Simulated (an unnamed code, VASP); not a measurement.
## TiO2: VASP beside the unnamed code

Contents of INCAR:

```
PREC = Accurate
ENCUT = 520
EDIFF = 1E-6
ISMEAR = -1
SIGMA = 0.05
LREAL = F
LASPH = T
NELM = 80
ALGO = Normal
ISIF = 2
LWAVE = F
LCHARG = F
GGA = B5
ALDAX = 1.0
AGGAX = 1.0
AGGAC = 1.0
ALDAC = 0.0
NBANDS = 60
```

KPOINTS

```
regular mesh
0
Gamma
  6 6 3
```

POSCAR

```
TiO2
1.0
    6.1535771931     -1.8834685000      0.0000000000
    6.1535771931      1.8834685000      0.0000000000
   -1.9283261078      0.0000000000      6.3289668713
Ti O
4 8
Direct
    0.9000710000      0.9000710000      0.2896020000
    0.1952860000      0.1952860000      0.2837620000
    0.0999290000      0.0999290000      0.7103980000
    0.8047140000      0.8047140000      0.7162380000
    0.3619310000      0.3619310000      0.2933970000
    0.2634885000      0.2634885000      0.6525000000
    0.8671885000      0.8671885000      0.9952910000
    0.7365115000      0.7365115000      0.3475000000
    0.9416475000      0.9416475000      0.6300210000
    0.1328115000      0.1328115000      0.0047090000
    0.6380690000      0.6380690000      0.7066030000
    0.0583525000      0.0583525000      0.3699790000
```

The input input.yaml:

```yaml
crystal:
  lattice:
    - [6.1535771931, -1.8834685, 0.0]
    - [6.1535771931, 1.8834685, 0.0]
    - [-1.9283261078, 0.0, 6.3289668713]
  atoms:
    - { symbol: Ti, position: [0.900071, 0.900071, 0.289602] }
    - { symbol: Ti, position: [0.195286, 0.195286, 0.283762] }
    - { symbol: Ti, position: [0.099929, 0.099929, 0.710398] }
    - { symbol: Ti, position: [0.804714, 0.804714, 0.716238] }
    - { symbol: O, position: [0.361931, 0.361931, 0.293397] }
    - { symbol: O, position: [0.2634885, 0.2634885, 0.6525] }
    - { symbol: O, position: [0.8671885, 0.8671885, 0.995291] }
    - { symbol: O, position: [0.7365115, 0.7365115, 0.3475] }
    - { symbol: O, position: [0.9416475, 0.9416475, 0.630021] }
    - { symbol: O, position: [0.1328115, 0.1328115, 0.004709] }
    - { symbol: O, position: [0.638069, 0.638069, 0.706603] }
    - { symbol: O, position: [0.0583525, 0.0583525, 0.369979] }
hamiltonian:
  xc: blyp
  pseudopotentials: { kind: paw }
kpoints:
  mp_grid: { grid: [6, 6, 3] }
  band_path:
    path:
      - [[0.0, 0.0, 0.0], [0.5, 0.5, 1.0], [-0.9361180477, -0.9361180477, 2.1067149013], [0.5, 0.5, 0.5], [0.2894712774, 0.7105287226, 0.5]]
      - [[-0.2894712774, 0.2894712774, -0.5], [0.0, 0.0, -0.5], [1.9361180477, 1.9361180477, -1.1067149013]]
      - [[0.5, 0.5, 1.0], [0.3919103315, 0.6080896685, 1.0]]
      - [[-0.3919103315, 0.3919103315, 0.0], [0.0, 0.0, 0.0], [0.0, 0.5, 0.5]]
      - [[0.0, 0.5, 0.0], [0.0, 0.0, 0.0]]
    npoints: 10
scf:
  occupations: { method: fermi_dirac, width: 0.05 }
  n_extra_bands: 30
output:
  forces: true
  stress: true
  eigenvalues: true
  fatbands: false
```

Alike in both runs: functional BLYP; k mesh 6 × 6 × 3; occupations fermi-dirac, width 0.05 eV; no spin polarisation.

```csv
,VASP,unnamed code
version,VASP 6.6.1,unnamed code
potentials or method,"VASP PAW PBE potentials, release 64 (Ti_sv, O)",unnamed-code PAW
plane-wave cutoff (eV),520,420
valence electrons in the cell,96,96
task,single point,band structure
```

The unnamed code gave:

```
gap on the k mesh at the Fermi level (eV)                     : 2.76
least direct gap on the mesh (eV)                             : 2.91
pressure (GPa)                                                : 3.2
traceless stress, the component that is largest in VASP (GPa) : -0.15
rms of the force components (eV/Å)                            : 0.073
```

Q: Which values does VASP return?

A: gap on the k mesh at the Fermi level (eV): 2.73; least direct gap on the mesh (eV): 2.88; pressure (GPa): 4.2; traceless stress, the component that is largest in VASP (GPa): -0.32; rms of the force components (eV/Å): 0.046.

VASP's potentials were made for PBE, not for BLYP. Atom by atom the forces differ by 0.049 eV/Å (rms over components). With one functional, cell and mesh, what is left measures potentials, basis and numerics.

How long it took:

- unnamed code: 12 s of wall time on 4 threads of an Arm Neoverse V2, started by `dft run input.yaml --threads 4 --pin off --max-ram 11264MiB --backend cpu --events-out ev --progress --plain --runs-dir out`.

Each run was timed once on a shared host, so it is rough. A run may also have computed things that aren't shown. The unnamed code was a development build.
